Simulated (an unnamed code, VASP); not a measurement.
One calculation of BaTa3O2, two programs

INCAR

```
PREC = Accurate ; ENCUT = 520
EDIFF = 1E-7 ; ISMEAR = 0
SIGMA = 0.1 ; LREAL = False
LASPH = True ; NELM = 100
ALGO = Normal ; ISIF = 2
LWAVE = False ; LCHARG = False
GGA = PE ; NBANDS = 36
```

Contents of KPOINTS:

```
Automatic mesh
0
Gamma
  6 6 2
```

Contents of POSCAR:

```
BaTa3O2
1.0
    3.5483469300      0.0000000000      0.0000000000
    0.0000000000      3.5483469300      0.0000000000
    0.0000000000      0.0000000000      7.7766666900
Ba Ta O
1 3 2
Direct
    0.0000000000      0.0000000000      0.0000000000
    0.5000000000      0.5000000000      0.0000000000
    0.0000000000      0.5000000000      0.3820000000
    0.5000000000      0.0000000000      0.6180000000
    0.0000000000      0.5000000000      0.7340000300
    0.5000000000      0.0000000000      0.2659999700
```

Input for the unnamed code:

```yaml
crystal:
  lattice:
    - [3.54834693, 0.0, 0.0]
    - [0.0, 3.54834693, 0.0]
    - [0.0, 0.0, 7.77666669]
  atoms:
    - { symbol: Ba, position: [0.0, 0.0, 0.0] }
    - { symbol: Ta, position: [0.5, 0.5, 0.0] }
    - { symbol: Ta, position: [0.0, 0.5, 0.382] }
    - { symbol: Ta, position: [0.5, 0.0, 0.618] }
    - { symbol: O, position: [0.0, 0.5, 0.73400003] }
    - { symbol: O, position: [0.5, 0.0, 0.26599997] }
basis:
  ecutwfc: 420
kpoints:
  mp_grid: { grid: [6, 6, 2] }
hamiltonian:
  xc: pbe
scf:
  occupations: { method: gaussian, width: 0.1 }
  lower_state_search: "off"
output:
  forces: true
  stress: true
  eigenvalues: true
```

Change from the starting cell: species swapped into the Hf2CuSb3 type (P-4m2, No. 115).

Alike in both runs: task single point; functional PBE; k mesh 6 × 6 × 2; occupations gaussian, width 0.1 eV; no spin polarisation.

|  | VASP | unnamed code |
| --- | --- | --- |
| version | VASP 6.6.1 | unnamed code |
| potentials or method | VASP PAW PBE potentials, release 64 (Ba_sv, Ta_pv, O) | scalar-relativistic, plane waves, PAW |
| plane-wave cutoff (eV) | 520 | 420 |
| valence electrons in the cell | 55 | 61 |

```csv
,VASP,unnamed code,unnamed code less VASP
gap on the k mesh at the Fermi level (eV),none,none,-
pressure (GPa),9.2,4.2,-5.01
"traceless stress, the component that is largest in VASP (GPa)",-23.03,-19.94,+3.089
rms of the force components (eV/Å),0.262,0.203,-0.0593
```

Atom by atom the forces differ by 0.060 eV/Å (rms over components). A gap of «none» marks a metal or a gap that the smearing closes. One of these differences is far larger than is usual between the two programs; its cause wasn't traced. With one functional, cell and mesh, what is left measures potentials, basis and numerics. VASP's potentials hold 55 valence electrons a cell and the unnamed code's 61, so a difference there can come from the potentials and not from the codes.

The k mesh is coarse, so the values compare programs but aren't converged. Spin-orbit coupling is off throughout.

Time and hardware:

- unnamed code: 17 s of wall time on 1 thread of an Intel Xeon at 2.5 GHz (Skylake/Cascade Lake), started by `dft run input.yaml --threads 1 --pin off --max-ram 2560MiB --backend cpu --events-out ev --progress --plain --runs-dir out`.

Each time is that of a single run on a shared host, so it is rough. A run may also have computed things that aren't shown. The unnamed code was a development build.
